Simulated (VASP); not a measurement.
The system is TaN.

```
CELL_PARAMETERS angstrom
5.19600 0.00000 0.00000
-2.59800 4.49987 0.00000
0.00000 0.00000 2.91100
ATOMIC_POSITIONS crystal
Ta 0.33333 0.66667 0.50000
Ta 0.66667 0.33333 0.50000
Ta 0.00000 0.00000 0.00000
N 0.39285 0.00000 0.00000
N 0.60715 0.60715 0.00000
N 0.00000 0.39285 0.00000
```

- Program: VASP 6.6.1
- Task: relaxation of cell and atoms
- Functional: LDA
- Potentials or basis: VASP PAW LDA potentials, release 64 (Ta_sv_GW, N)
- Cutoff: 700 eV
- k mesh: 5 × 5 × 8
- Occupations: fermi-dirac, width 0.1 eV
- Spin: no spin polarisation

At the start: pressure -9.0 GPa; volume 11.34 Å³/atom.

Problem. How do energy, volume and symmetry change on relaxing?

Solution. Over 10 steps the energy falls by 9.0 meV/atom and the volume is 11.04 Å³/atom (-2.7 %); space group P-62m (No. 189, to 0.1 Å) before and after.

Step by step:
| step | energy change (eV) | largest force (eV/Å) | pressure (GPa) | volume (Å³) |
| --- | --- | --- | --- | --- |
| 1 | 0.0000 | 0.0620 | -9.03 | 68.06 |
| 2 | 0.2971 | 0.3589 | 27.43 | 61.96 |
| 3 | -0.0536 | 0.0524 | -0.21 | 66.29 |
| 4 | -0.0536 | 0.0553 | 0.01 | 66.25 |
| 5 | -0.0536 | 0.0573 | 0.22 | 66.21 |
| 6 | -0.0538 | 0.0069 | 0.15 | 66.22 |
| 7 | -0.0539 | 0.0177 | 0.17 | 66.21 |
| 8 | -0.0539 | 0.0161 | 0.17 | 66.21 |
| 9 | -0.0539 | 0.0011 | -0.34 | 66.30 |
| 10 | -0.0540 | 0.0085 | -0.08 | 66.25 |

Final structure:
```cif
data_structure
_symmetry_space_group_name_H-M 'P 1'
_symmetry_Int_Tables_number 1
_cell_length_a 5.1568
_cell_length_b 5.1568
_cell_length_c 2.8768
_cell_angle_alpha 90.000
_cell_angle_beta 90.000
_cell_angle_gamma 120.000
_cell_volume 66.25
loop_
_atom_site_label
_atom_site_type_symbol
_atom_site_fract_x
_atom_site_fract_y
_atom_site_fract_z
_atom_site_occupancy
Ta1 Ta 0.33333 0.66667 0.50000 1
Ta2 Ta 0.66667 0.33333 0.50000 1
Ta3 Ta 0.00000 0.00000 0.00000 1
N1 N 0.39304 0.00000 0.00000 1
N2 N 0.60696 0.60696 0.00000 1
N3 N 0.00000 0.39304 0.00000 1
```

Cost: the LDA cell relaxation behind this (6 atoms in its input) took 11 min on one MPI rank of AMD EPYC 7R13 (Zen 3). The command was `mpirun -np 1 vasp_std > vasp.out`. The host was shared with other jobs.
